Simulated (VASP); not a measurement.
# Mg: electric field gradients with LDA

Mg:

```
CELL_PARAMETERS angstrom
-0.02244 2.23303 2.23303
2.23303 -0.02244 2.23303
2.23303 2.23303 -0.02244
ATOMIC_POSITIONS crystal
Mg 0.00000 0.00000 0.00000
```

This cell differs from its parent crystal: equal xy, yz and zx shear strains of -1 %.

```json
{
  "Program": "VASP 6.6.1",
  "Task": "electric field gradients",
  "Functional": "LDA",
  "Potentials or basis": "VASP PAW LDA potentials, release 64 (Mg)",
  "Cutoff": "520 eV",
  "k mesh": "16 × 16 × 16",
  "Occupations": "fermi-dirac, width 0.03 eV",
  "Spin": "no spin polarisation",
  "Dipole correction": "no",
  "Further INCAR settings": "ALGO = Normal; EDIFF = 1e-08; NBANDS = 7"
}
```

The pressure is -1.7 GPa, the band gap on the k mesh is zero (bands 1 and 2 overlap by 2.80 eV) and the largest electric field gradient by atom is Mg -0.6 V/Å².

Stress tensor (GPa, compression positive):
```
-1.67  0.10  0.10
 0.10 -1.67  0.10
 0.10  0.10 -1.67
```

Levels at points of the mesh, in eV from the Fermi level:
| k point | band 1 | band 2 | band 3 | band 4 | band 5 |
| --- | --- | --- | --- | --- | --- |
| (0.00, 0.00, 0.00) | -6.97 | 12.28 | 12.28 | 12.67 | 14.14 |
| (0.50, 0.00, 0.00) | -1.71 | -1.36 | 11.25 | 11.52 | 12.06 |
| (0.50, 0.50, 0.00) | -0.20 | 0.81 | 6.16 | 6.82 | 7.12 |
| (0.50, 0.50, 0.50) | -1.61 | -1.17 | 11.19 | 11.19 | 11.87 |

Electric field gradients, principal values (V/Å²):
| atom | least | middle | greatest (by size) |
| --- | --- | --- | --- |
| 1 Mg | 0.324 | 0.324 | -0.648 |

Run time: 41 s on 1 thread of AMD EPYC 7R13 Processor (Zen 3), on a shared host, peak memory 0.15 GiB.

Caveat: the cell differs from its parent crystal (equal xy, yz and zx shear strains of -1 %); without QUAD_EFG the Cq values of the log hold for a quadrupole moment of 1 mb, not for the nuclei.
